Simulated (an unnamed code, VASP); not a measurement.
## Cu6H in VASP and in the unnamed code

```xyz
14
Lattice="5.1332 0.0000 0.0000 0.0000 5.1332 0.0000 0.0000 0.0000 21.5289" Properties=species:S:1:pos:R:3 pbc="T T T"
Cu    1.2833    1.2833    4.0000
Cu    1.2833    3.8499    4.0000
Cu    3.8499    1.2833    4.0000
Cu    3.8499    3.8499    4.0000
Cu    0.0000    0.0000    5.7645
Cu    0.0000    2.5666    5.7645
Cu    2.5666    0.0000    5.7645
Cu    2.5666    2.5666    5.7645
Cu    1.2833    1.2833    7.5289
Cu    1.2833    3.8499    7.5289
Cu    3.8499    1.2833    7.5289
Cu    3.8499    3.8499    7.5289
H     0.9583    5.1332   10.5289
H     1.6083    5.1332   10.5289
```

Alike in both runs: task single point; functional PBE; k mesh 5 × 5 × 1; occupations gaussian, width 0.1 eV; no spin polarisation.

|  | VASP | unnamed code |
| --- | --- | --- |
| version | VASP 6.6.1 | unnamed code |
| potentials or method | VASP PAW PBE potentials, release 64 (Cu, H) | scalar-relativistic, plane waves, PAW |
| plane-wave cutoff (eV) | 520 | 420 |
| valence electrons in the cell | 134 | 230 |

```csv
,VASP,unnamed code,unnamed code less VASP
gap on the k mesh at the Fermi level (eV),none,none,-
rms of the force components (eV/Å),1.070,1.062,-0.0075
```

Atom by atom the forces differ by 0.014 eV/Å (rms over components). A gap of «none» marks a metal or a gap that the smearing closes. With one functional, cell and mesh, what is left measures potentials, basis and numerics. VASP's potentials hold 134 valence electrons a cell and the unnamed code's 230, so a difference there can come from the potentials and not from the codes.

Cost of the runs:

- unnamed code: 18 s of wall time on 4 threads of an Arm Neoverse V2, started by `dft run input.yaml --threads 4 --pin off --max-ram 12288MiB --backend cpu --events-out ev --progress --plain --runs-dir out`.

Each run was timed once on a host shared with other jobs, which can slow it. A time includes anything else that the run computed. The unnamed code was a development build. These times show the scale of the cost.
